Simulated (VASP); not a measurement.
# In3P (P6/mmm) in VASP: a series of runs

In3P is run at these levels: PBE; tasks: single point, relaxation of cell and atoms.

All numbers are computed with VASP 6.6.1; they aren't measurements. Logs are shortened: lines on timing, memory, paths and dates and some standing lists are left out, and cuts for length are marked.

### Step 1. The cell of the first run

It takes space group P6/mmm (No. 191, hexagonal). Conventional cell: a = 6.219 Å, b = 6.219 Å, c = 2.989 Å, α = 90.00°, β = 90.00°, γ = 120.00°. In (site symmetry mmm) has 6 In at 2.99 to 3.11 Å and 4 P at 3.45 Å within 3.9 Å. Within 3.9 Å of P (site symmetry 6/mmm) lie 2 P at 2.99 Å and 12 In at 3.45 Å.

The cell was generated, and may not be a known phase.

### Step 2. Single point, PBE

File INCAR:

```
SYSTEM = In3P
PREC = Accurate
ENCUT = 520
EDIFF = 1E-6
ISMEAR = 0
SIGMA = 0.1
LREAL = .FALSE.
LASPH = .TRUE.
NELM = 60
ALGO = Normal
ISIF = 2
LWAVE = .FALSE.
LCHARG = .FALSE.
GGA = PE
NBANDS = 30
```

File KPOINTS:

```
Automatic mesh
0
G
  12 12 16
  0 0 0
```

File POSCAR:

```
In3P
1.0
    6.2193518967      0.0000000000      0.0000000000
   -3.1096759483      5.3861167376      0.0000000000
    0.0000000000      0.0000000000      2.9888159447
In P
3 1
Direct
    0.5000000000      0.0000000000      0.0000000000
    0.0000000000      0.5000000000      0.0000000000
    0.5000000000      0.5000000000      0.0000000000
    0.0000000000      0.0000000000      0.5000000000
```

Potentials or basis: VASP PAW PBE potentials, release 64 (In_d, P).

On the command line:

```bash
cat potpaw_PBE.64/In_d/POTCAR potpaw_PBE.64/P/POTCAR > POTCAR
mpirun -np 1 vasp_std > vasp.out
```

OUTCAR:

```text
SYSTEM = In3P
   PREC = Accurate
   ENCUT = 520
   EDIFF = 1E-6
   ISMEAR = 0
   LREAL = .FALSE.
   LASPH = .TRUE.
   NELM = 60
   ISIF = 2
   GGA = PE

 ion  position               nearest neighbor table
   1  0.500  0.000  0.000-   3 3.11   3 3.11   2 3.11   2 3.11   4 3.45   4 3.45   4 3.45   4 3.45

   2  0.000  0.500  0.000-   3 3.11   3 3.11   1 3.11   1 3.11   4 3.45   4 3.45   4 3.45   4 3.45

   3  0.500  0.500  0.000-   1 3.11   1 3.11   2 3.11   2 3.11   4 3.45   4 3.45   4 3.45   4 3.45

   4  0.000  0.000  0.500-   2 3.45   2 3.45   2 3.45   2 3.45   1 3.45   1 3.45   1 3.45   1 3.45
                             3 3.45   3 3.45   3 3.45   3 3.45

  LATTYP: Found a hexagonal cell.
 ALAT       =     6.2193518967
 C/A-ratio  =     0.4805671064

  Lattice vectors:

 A1 = (   6.2193518967,   0.0000000000,   0.0000000000)
 A2 = (  -3.1096759483,   5.3861167376,   0.0000000000)
 A3 = (   0.0000000000,   0.0000000000,   2.9888159447)

Analysis of symmetry for initial positions (statically):
=====================================================================
 Subroutine PRICEL returns:
 Original cell was already a primitive cell.

 Routine SETGRP: Setting up the symmetry group for a
 hexagonal supercell.

 Subroutine GETGRP returns: Found 24 space group operations
 (whereof 24 operations were pure point group operations)
 out of a pool of 24 trial point group operations.

The static configuration has the point symmetry D_6h.

Analysis of symmetry for dynamics (positions and initial velocities):
=====================================================================
 Subroutine PRICEL returns:
 Original cell was already a primitive cell.

 Routine SETGRP: Setting up the symmetry group for a
 hexagonal supercell.

 Subroutine GETGRP returns: Found 24 space group operations
 (whereof 24 operations were pure point group operations)
 out of a pool of 24 trial point group operations.

The dynamic configuration has the point symmetry D_6h.

 Subroutine INISYM returns: Found 24 space group operations
 (whereof 24 operations are pure point group operations),
 and found     1 'primitive' translations

----------------------------------------------------------------------------------------

                                     Primitive cell

  volume of cell :     100.1198

  direct lattice vectors                    reciprocal lattice vectors
     6.219351897  0.000000000  0.000000000     0.160788458  0.092831259  0.000000000
    -3.109675948  5.386116738  0.000000000     0.000000000  0.185662519  0.000000000
     0.000000000  0.000000000  2.988815945     0.000000000  0.000000000  0.334580656

  length of vectors
     6.219351897  6.219351897  2.988815945     0.185662519  0.185662519  0.334580656

  position of ions in fractional coordinates (direct lattice)
     0.500000000  0.000000000  0.000000000
     0.000000000  0.500000000  0.000000000
     0.500000000  0.500000000  0.000000000
     0.000000000  0.000000000  0.500000000

  ion indices of the primitive-cell ions
   primitive index   ion index
                 1           1
                 2           2
                 3           3
                 4           4

----------------------------------------------------------------------------------------

 KPOINTS: Automatic mesh

Automatic generation of k-mesh.
 Grid dimensions read from file:
 generate k-points for:   12   12   16

 Generating k-lattice:

  Cartesian coordinates                     Fractional coordinates (reciprocal lattice)
     0.013399038  0.007735938  0.000000000     0.083333333 -0.000000000  0.000000000
     0.000000000  0.015471877  0.000000000     0.000000000  0.083333333  0.000000000
     0.000000000  0.000000000  0.020911291     0.000000000  0.000000000  0.062500000

  Length of vectors
     0.015471877  0.015471877  0.020911291

  Shift w.r.t. Gamma in fractional coordinates (k-lattice)
     0.000000000  0.000000000  0.000000000

 Subroutine IBZKPT returns following result:
 ===========================================

 Found    171 irreducible k-points:

 Following reciprocal coordinates:
            Coordinates               Weight
  0.000000  0.000000  0.000000      1.000000
  0.083333 -0.000000  0.000000      6.000000
  0.166667 -0.000000  0.000000      6.000000
  0.250000 -0.000000  0.000000      6.000000
  0.333333 -0.000000  0.000000      6.000000
  0.416667 -0.000000  0.000000      6.000000
[... 16 lines left out ...]
  0.250000 -0.000000  0.062500     12.000000
  0.333333 -0.000000  0.062500     12.000000
 [... further k-points ...]
   k-points           NKPTS =    171   k-points in BZ     NKDIM =    171   number of bands    NBANDS=     30
   number of dos      NEDOS =    301   number of ions     NIONS =      4
   total plane-waves  NPLWV =  55296
   dimension x,y,z NGX =    48 NGY =   48 NGZ =   24
   dimension x,y,z NGXF=    96 NGYF=   96 NGZF=   48
   ions per type =               3   1
   NGX,Y,Z   is equivalent  to a cutoff of  12.83, 12.83, 13.35 a.u.
   NGXF,Y,Z  is equivalent  to a cutoff of  25.66, 25.66, 26.70 a.u.
 SYSTEM =  In3P
   PREC   = accura    normal or accurate (medium, high low for compatibility)
   ISTART =      0    job   : 0-new  1-cont  2-samecut
   ICHARG =      2    charge: 1-file 2-atom 10-const
   ISPIN  =      1    spin polarized calculation?
   LNONCOLLINEAR =      F non collinear calculations
   LSORBIT =      F    spin-orbit coupling
   LASPH  =      T    aspherical Exc in radial PAW
   ENCUT  =  520.0 eV  38.22 Ry    6.18 a.u.  11.56 11.56  5.56*2*pi/ulx,y,z
   NELM   =     60;   NELMIN=  2; NELMDL= -5     # of ELM steps
   EDIFF  = 0.1E-05   stopping-criterion for ELM
   LREAL  =      F    real-space projection
   EDIFFG = 0.1E-04   stopping-criterion for IOM
   NSW    =      0    number of steps for IOM
   IBRION =     -1    ionic relax: 0-MD 1-quasi-New 2-CG
   NFREE  =      0    steps in history (QN), initial steepest desc. (CG)
   ISIF   =      2    stress and relaxation
   ISYM   =      2    0-nonsym 1-usesym 2-fastsym
   POTIM  = 0.5000    time-step for ionic-motion
   TEBEG  =    0.0;   TEEND  =   0.0 temperature during run
   PSTRESS=    0.0 pullay stress
   NELECT =      44.0000    total number of electrons
   NUPDOWN=      -1.0000    fix difference up-down
   EMIN   =  10.00;   EMAX   =-10.00  energy-range for DOS
   EFERMI =   0.00;   METHOD = LEGACY
   ISMEAR =     0;   SIGMA  =   0.10  broadening in eV -4-tet -1-fermi 0-gaus
   EFERMI_NEDOS =   21; number of points for ismear=-14 and -15
   IALGO  =     38    algorithm
   IMIX   =      4    mixing-type and parameters
     AMIX     =   0.40;   BMIX     =  1.00
     AMIX_MAG =   1.60;   BMIX_MAG =  1.00
  volume/ion in A,a.u.               =      25.03       168.91
  Fermi-wavevector in a.u.,A,eV,Ry     =   1.244665  2.352075 21.078012  1.549190
  Thomas-Fermi vector in A             =   2.378921
   LORBIT       =      0    0 simple, 1 ext, 2 COOP (PROOUT), +10 PAW based schemes
   GGA     = PE    functional components
   LHFCALC =     F    Hartree Fock is set to
   AEXX    =    0.0000 exact exchange contribution
   IVDW    =     0    specifies the selected vdW correction
   LEPSILON=     F    determine dielectric tensor
   LRPA    =     F    only Hartree local field effects (RPA)
 non-spin polarized calculation
 Gauss-broadening in eV      SIGMA  =   0.10
  energy-cutoff  :      520.00
  volume of cell :      100.12
 maximum number of plane-waves:      2728
 NGX is ok and might be reduce to    48

 number of electron      44.0000022 magnetization

 Free energy of the ion-electron system (eV)
  ---------------------------------------------------
  ext. energy  EPLUGINS =         0.00000000
  ---------------------------------------------------
  free energy    TOTEN  =       -11.86434528 eV

  energy without entropy =      -11.85798161  energy(sigma->0) =      -11.86116344

 E-fermi :   6.8080     XC(G=0): -10.1099

 val. band max:        6.8056271322   @ k =   0.3333   0.1667   0.0625
 cond. band min:       6.8233100886   @ k =   0.3333   0.2500   0.5000
 fundamental gap:      0.0176829564
 Fermi energy:         6.8080215562

 k-point     1 :       0.0000    0.0000    0.0000
  band No.  band energies     occupation
      1      -8.2741      2.00000
      2      -8.1290      2.00000
      3      -8.1290      2.00000
      4      -7.9914      2.00000
      5      -7.8922      2.00000
      6      -7.8922      2.00000
[... 22 lines left out ...]
     29      15.4340      0.00000
     30      15.4687      0.00000

 k-point     2 :       0.0833   -0.0000    0.0000
  band No.  band energies     occupation
      1      -8.2694      2.00000
      2      -8.1284      2.00000
      3      -8.1244      2.00000
      4      -7.9864      2.00000
      5      -7.8939      2.00000
      6      -7.8883      2.00000
[... 22 lines left out ...]
     29      15.3463      0.00000
     30      15.3858      0.00000

 k-point     3 :       0.1667   -0.0000    0.0000
  band No.  band energies     occupation
      1      -8.2564      2.00000
      2      -8.1266      2.00000
      3      -8.1122      2.00000
      4      -7.9716      2.00000
      5      -7.8988      2.00000
      6      -7.8759      2.00000
[... 22 lines left out ...]
     29      15.3211      0.00000
     30      15.3411      0.00000

 k-point     4 :       0.2500   -0.0000    0.0000
  band No.  band energies     occupation
      1      -8.2386      2.00000
      2      -8.1236      2.00000
      3      -8.0961      2.00000
      4      -7.9476      2.00000
      5      -7.9056      2.00000
      6      -7.8534      2.00000
[... 22 lines left out ...]
     29      15.2924      0.00000
     30      15.3823      0.00000

 k-point     5 :       0.3333   -0.0000    0.0000
  band No.  band energies     occupation
      1      -8.2210      2.00000
      2      -8.1194      2.00000
      3      -8.0812      2.00000
      4      -7.9233      2.00000
      5      -7.9054      2.00000
      6      -7.8206      2.00000
[... 22 lines left out ...]
     29      15.3255      0.00000
     30      15.4726      0.00000
[... 526 lines left out ...]
     29      15.3808      0.00000
     30      15.6336      0.00000

 k-point    22 :       0.1667   -0.0000    0.0625
  band No.  band energies     occupation
      1      -8.2369      2.00000
      2      -8.1084      2.00000
      3      -8.0929      2.00000
      4      -7.9645      2.00000
      5      -7.8883      2.00000
      6      -7.8664      2.00000
[... 22 lines left out ...]
     29      15.2777      0.00000
     30      15.3547      0.00000

 k-point    23 :       0.2500   -0.0000    0.0625
  band No.  band energies     occupation
      1      -8.2184      2.00000
      2      -8.1039      2.00000
      3      -8.0746      2.00000
      4      -7.9415      2.00000
      5      -7.8965      2.00000
      6      -7.8464      2.00000
[... 22 lines left out ...]
     29      15.0033      0.00000
     30      15.3914      0.00000

 k-point    24 :       0.3333   -0.0000    0.0625
  band No.  band energies     occupation
      1      -8.2003      2.00000
      2      -8.0974      2.00000
      3      -8.0573      2.00000
      4      -7.9160      2.00000
      5      -7.9004      2.00000
      6      -7.8162      2.00000
[... 22 lines left out ...]
     29      14.6713      0.00000
     30      15.4950      0.00000

 [... further k-points ...]

------------------------ aborting loop because EDIFF is reached ----------------------------------------

  FORCE on cell =-STRESS in cart. coord.  units (eV):
  Direction    XX          YY          ZZ          XY          YZ          ZX
  --------------------------------------------------------------------------------------
  -------------------------------------------------------------------------------------
  Total       -0.0284342     -0.0284342      0.0101231     -0.0000000      0.0000000      0.0000000
  in kB       -0.4550214     -0.4550214      0.1619964     -0.0000000      0.0000000      0.0000000
  external PRESSURE =      -0.2493488 kB  Pullay stress =       0.0000000 kB

 VOLUME and BASIS-vectors are now :
 -----------------------------------------------------------------------------
  energy-cutoff  :      520.00
  volume of cell :      100.12
      direct lattice vectors                 reciprocal lattice vectors
     6.219351897  0.000000000  0.000000000     0.160788458  0.092831259  0.000000000
    -3.109675948  5.386116738  0.000000000     0.000000000  0.185662519  0.000000000
     0.000000000  0.000000000  2.988815945     0.000000000  0.000000000  0.334580656

 POSITION                                       TOTAL-FORCE (eV/Angst)
 -----------------------------------------------------------------------------------
      3.10968      0.00000      0.00000        -0.000000      0.000000      0.000000
     -1.55484      2.69306      0.00000        -0.000000      0.000000      0.000000
      1.55484      2.69306      0.00000         0.000000      0.000000      0.000000
      0.00000      0.00000      1.49441        -0.000000      0.000000      0.000000
 -----------------------------------------------------------------------------------
    total drift:                               -0.000000      0.000000      0.000000

  FREE ENERGIE OF THE ION-ELECTRON SYSTEM (eV)
  ---------------------------------------------------
  free  energy   TOTEN  =       -11.8643452778 eV

  energy  without entropy=      -11.8579816118  energy(sigma->0) =      -11.86116344
```

Wall time 2.4 min (1 thread of Intel Xeon 6975P-C (Granite Rapids), shared host); peak memory 0.51 GiB.

Results:

```yaml
Free_energy: -11.8643 eV
Pressure: 0.0 GPa
Band_gap_on_the_k_mesh: zero (bands 22 and 23 overlap by 3.35 eV)
```

Caveat: spin-orbit coupling is left out, which moves the levels of the heavy elements.

### Step 3. Relaxation of cell and atoms, PBE

File INCAR:

```
ALGO = Fast
EDIFF = 1E-6
EDIFFG = -0.01
ENCUT = 600
GGA = PE
IBRION = 2
ISIF = 3
ISMEAR = 0
LASPH = True
LCHARG = False
LREAL = False
LWAVE = False
NELM = 60
NSW = 100
PREC = Accurate
SIGMA = 0.1
```

File KPOINTS:

```
k-points
0
Gamma
  12 12 16
```

File POSCAR:

```
In3P
1.0
    6.3484033078      0.0000000000      0.0000000000
   -3.1742016539      5.4978785381      0.0000000000
    0.0000000000      0.0000000000      2.8711750164
In P
3 1
Direct
    0.5000000000      0.0000000000      0.0000000000
    0.0000000000      0.5000000000      0.0000000000
    0.5000000000      0.5000000000      0.0000000000
    0.0000000000      0.0000000000      0.5000000000
```

Potentials or basis: VASP PAW PBE potentials, release 64 (In_d, P).

On the command line:

```bash
cat potpaw_PBE.64/In_d/POTCAR potpaw_PBE.64/P/POTCAR > POTCAR
mpirun -np 1 vasp_std > vasp.out
```

It took 1.7 h on 1 thread of Oxide Virtual Turin-like, shared host; peak memory 0.57 GiB.

It converged, with:

| Quantity | Value |
| --- | --- |
| Free energy | -11.8641 eV |
| Relaxed volume | 25.05 Å³/atom |
| Relaxed cell | a = 6.220 Å, b = 6.220 Å, c = 2.991 Å, α = 90.00°, β = 90.00°, γ = 120.00° |
| Space group after relaxing (to 0.1 Å) | P6/mmm (No. 191) |
| Energy gained by relaxing | 17.1 meV/atom |
| Ionic steps | 13 |
| Pressure after relaxing | 0.0 GPa |
| Band gap on the k mesh | zero (bands 22 and 23 overlap by 3.34 eV) |

Step by step:
| step | energy change (eV) | largest force (eV/Å) | pressure (GPa) | volume (Å³) |
| --- | --- | --- | --- | --- |
| 1 | 0.0000 | 0.0000 | 0.12 | 100.21 |
| 2 | -0.0603 | 0.0000 | -0.12 | 100.44 |
| 3 | -0.0683 | 0.0000 | -0.12 | 100.51 |
| 4 | -0.0684 | 0.0000 | -0.13 | 100.51 |
| 5 | -0.0684 | 0.0000 | -0.15 | 100.52 |
| 6 | -0.0685 | 0.0000 | 0.30 | 100.15 |
| 7 | -0.0684 | 0.0000 | -0.12 | 100.40 |
| 8 | -0.0685 | 0.0000 | -0.11 | 100.33 |
| 9 | -0.0685 | 0.0000 | -0.05 | 100.24 |
| 10 | -0.0685 | 0.0000 | 0.04 | 100.20 |
| 11 | -0.0685 | 0.0000 | -0.01 | 100.22 |
| 12 | -0.0685 | 0.0000 | 0.00 | 100.21 |
| 13 | -0.0685 | 0.0000 | 0.00 | 100.20 |

Final structure:
```
In P
1.0
     6.21960    0.00000    0.00000
    -3.10980    5.38633    0.00000
     0.00000    0.00000    2.99101
In P
3 1
Direct
  0.50000 0.00000 0.00000
  0.00000 0.50000 0.00000
  0.50000 0.50000 0.00000
  0.00000 0.00000 0.50000
```

Levels at points of the mesh, in eV from the Fermi level:
| k point | band 20 | band 21 | band 22 | band 23 | band 24 | band 25 |
| --- | --- | --- | --- | --- | --- | --- |
| (0.00, 0.00, 0.00) | -3.87 | -3.87 | -3.50 | 3.19 | 3.21 | 3.21 |
| (0.50, 0.00, 0.00) | -1.24 | -1.15 | -0.79 | 1.18 | 2.52 | 2.66 |
| (0.00, 0.00, 0.50) | -0.61 | -0.50 | -0.50 | 0.05 | 0.05 | 0.10 |
| (0.50, 0.00, 0.50) | -2.37 | -1.37 | -1.17 | -1.00 | 1.33 | 1.70 |

Caveat: the highest band is partly filled, so the run has too few bands; spin-orbit coupling is left out, which moves the levels of the heavy elements.
